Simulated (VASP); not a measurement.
Write the native input for VASP 6.6.1 that does the following.

```
Task                   : single point
Functional             : PBE
Potentials or basis    : VASP PAW PBE potentials, release 64 (Al, Ti_sv)
Cutoff                 : 520 eV
k mesh                 : 2 × 2 × 2, shifted
Occupations            : gaussian, width 0.1 eV
Spin                   : no spin polarisation
Dipole correction      : no
Further INCAR settings : LREAL = Auto; ALGO = Fast; EDIFF = 1e-06; NBANDS = 68; ISYM = 0
```

The structure of TiAl3 lies in POSCAR:

```
TiAl3
1.0
   -6.0057008609     -2.0766459632     -4.0502514316
    1.9344909291     -6.0267470215      4.0498220728
   -1.9349355352      6.0274507219      4.0509617919
Al Ti
15 5
Direct
    0.2098762592      0.4071246358      0.8035809877
    0.7827748960      0.5944473901      0.1890644859
    0.3926753992      0.2926628006      0.1009876885
    0.1937431063      0.8951098709      0.2994586544
    1.0043523274      0.5065056298      0.4985452720
    0.6036864918      0.7067039822      0.8975925328
    0.8029129511      0.0997010022      0.7041590392
    0.4987245156      0.2493079127      0.7495439734
    0.3060979750      0.8522248125      0.9483143704
    0.9039480180      0.0626352643      0.3588129747
    0.0987098381      0.4510597720      0.1526597026
    0.4987885794      0.7500484334      0.2502455335
    0.3062614929      0.3586923577      0.4547422846
    0.0988661971      0.9469744319      0.6485876898
    0.9040519652      0.5459618281      0.8420124032
    1.0034861941      0.9955011125      0.0089960735
    0.4112205178      0.8133092719      0.5986223494
    0.5855965275      0.1866880073      0.3997744970
    0.7008726567      0.6460124365      0.5426979351
    0.7006105279      0.1587544902      0.0556067938
```

The input as run:

INCAR

```
SYSTEM = TiAl3
PREC = Accurate
ENCUT = 520
EDIFF = 1E-6
ISMEAR = 0
SIGMA = 0.1
LREAL = Auto
LASPH = .True.
NELM = 100
ALGO = Fast
ISIF = 2
LWAVE = .False.
LCHARG = .False.
GGA = PE
NBANDS = 68
ISYM = 0
```

KPOINTS

```
Automatic mesh
0
Gamma
  2 2 2
  0.5 0.5 0.5
```

Potentials or basis: VASP PAW PBE potentials, release 64 (Al, Ti_sv).

Command:

```sh
$ cat potpaw_PBE.64/Al/POTCAR potpaw_PBE.64/Ti_sv/POTCAR > POTCAR
$ mpirun -np 1 vasp_std > vasp.out
```

It gave:

```
Pressure               : 0.0 GPa
Largest force          : 0.021 eV/Å
Band gap on the k mesh : zero (an odd number of electrons rules out a gap without spin polarisation)
```

Caveat: the k points lie up to 0.52 Å⁻¹ apart, too coarse for converged energies and pressures of a metal.

Run time: 5.9 min on 1 thread of Intel(R) Xeon(R) 6975P-C (Granite Rapids) (shared host), peak memory 0.42 GiB.
